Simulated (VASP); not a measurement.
Write the native input for VASP 6.6.1 that does the following.

| Item | Value |
| --- | --- |
| Task | single point |
| Functional | PBE |
| Potentials or basis | VASP PAW PBE potentials, release 64 (Ni, N) |
| Cutoff | 520 eV |
| k mesh | 6 × 6 × 4 |
| Occupations | gaussian, width 0.1 eV |
| Spin | no spin polarisation |
| Dipole correction | no |
| Further INCAR settings | ALGO = Normal; EDIFF = 1e-06; NBANDS = 29 |

The structure of NiN2 lies in POSCAR:

```
NiN2
1.0
    3.3929869501      0.0000000000      0.0000000000
    0.0000000000      3.3929869501      0.0000000000
    0.0000000000      0.0000000000      4.3934224639
Ni N
2 4
Direct
    0.0000000000      0.0000000000      0.0000000000
    0.5000000000      0.5000000000      0.5000000000
    0.0000000000      0.5000000000      0.2500148503
    0.0000000000      0.5000000000      0.7500148503
    0.5000000000      0.0000000000      0.2499851497
    0.5000000000      0.0000000000      0.7499851497
```

The input as run:

INCAR

```
SYSTEM = NiN2
PREC = Accurate ; ENCUT = 520
EDIFF = 1E-6 ; ISMEAR = 0
SIGMA = 0.1 ; LREAL = .FALSE.
LASPH = .TRUE. ; NELM = 60
ALGO = Normal ; ISIF = 2
LWAVE = .FALSE. ; LCHARG = .TRUE.
GGA = PE ; LELF = .TRUE.
LVHAR = .TRUE. ; NBANDS = 29
```

KPOINTS

```
regular mesh
0
G
  6 6 4
  0 0 0
```

Potentials or basis: VASP PAW PBE potentials, release 64 (Ni, N).

Run with:

```bash
$ cat potpaw_PBE.64/Ni/POTCAR potpaw_PBE.64/N/POTCAR > POTCAR
$ mpirun -np 1 vasp_std > vasp.out
```

Results of the run:

- Pressure: 0.2 GPa
- Band gap on the k mesh: zero (bands 20 and 21 overlap by 1.39 eV)

Caveat: the run has no spin polarisation.

It took 29 s on 1 thread of Intel(R) Xeon(R) 6975P-C (Granite Rapids) (shared host), peak memory 0.18 GiB.
